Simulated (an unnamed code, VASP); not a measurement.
# Rh: VASP beside the unnamed code

File INCAR:

```
SYSTEM = Rh
PREC = Accurate ; ENCUT = 520
EDIFF = 1E-7 ; ISMEAR = 0
SIGMA = 0.15 ; LREAL = .FALSE.
LASPH = .TRUE. ; NELM = 100
ALGO = Fast ; ISIF = 2
LWAVE = .FALSE. ; LCHARG = .FALSE.
GGA = PS ; NBANDS = 14
```

Contents of KPOINTS:

```
regular mesh
0
G
  28 28 28
  0 0 0
```

POSCAR

```
Rh
1.0
    0.0000000000      1.8427466652      1.9844964087
    1.8427466652      0.0000000000      1.9844964087
    1.8427466652      1.8427466652      0.0000000000
Rh
1
Direct
    0.0000000000      0.0000000000      0.0000000000
```

Input for the unnamed code:

```yaml
crystal:
  lattice:
    - [0.0, 1.8427466652, 1.9844964087]
    - [1.8427466652, 0.0, 1.9844964087]
    - [1.8427466652, 1.8427466652, 0.0]
  atoms:
    - { symbol: Rh, position: [0.0, 0.0, 0.0] }
basis:
  ecutwfc: 420
kpoints:
  mp_grid: { grid: [28, 28, 28] }
hamiltonian:
  xc: pbesol
scf:
  occupations: { method: gaussian, width: 0.15 }
output:
  forces: true
  stress: true
  eigenvalues: true
```

Change from the starting cell: strain -0.025 along x and y, +0.050 along z, atoms carried along.

Alike in both runs: task single point; functional PBEsol; k mesh 28 × 28 × 28; occupations gaussian, width 0.15 eV; no spin polarisation.

```csv
,VASP,unnamed code
version,VASP 6.6.1,unnamed code
potentials or method,"VASP PAW PBE potentials, release 64 (Rh_pv)","scalar-relativistic, plane waves, PAW"
plane-wave cutoff (eV),520,420
valence electrons in the cell,15,17
```

VASP gave:

- gap on the k mesh at the Fermi level (eV): none
- pressure (GPa): 1.5
- traceless stress, the component that is largest in VASP (GPa): -13.47

**Question.** What did the unnamed code give for the same quantities?

**Answer.** gap on the k mesh at the Fermi level (eV): none; pressure (GPa): 1.6; traceless stress, the component that is largest in VASP (GPa): -13.51.

VASP's potentials were made for PBE, not for PBEsol. A gap of «none» marks a metal or a gap that the smearing closes. VASP's potentials hold 15 valence electrons a cell and the unnamed code's 17, so a difference there can come from the potentials and not from the codes.

How long it took:

- unnamed code: 7.2 s of wall time on 2 threads of an Arm Neoverse V2, started by `dft run input.yaml --threads 2 --pin off --max-ram 5120MiB --backend cpu --events-out ev --progress --plain --runs-dir out`.

Each run was timed once on a shared host, so it is rough. A time includes anything else that the run computed. The unnamed code was a development build. These times show the scale of the cost.
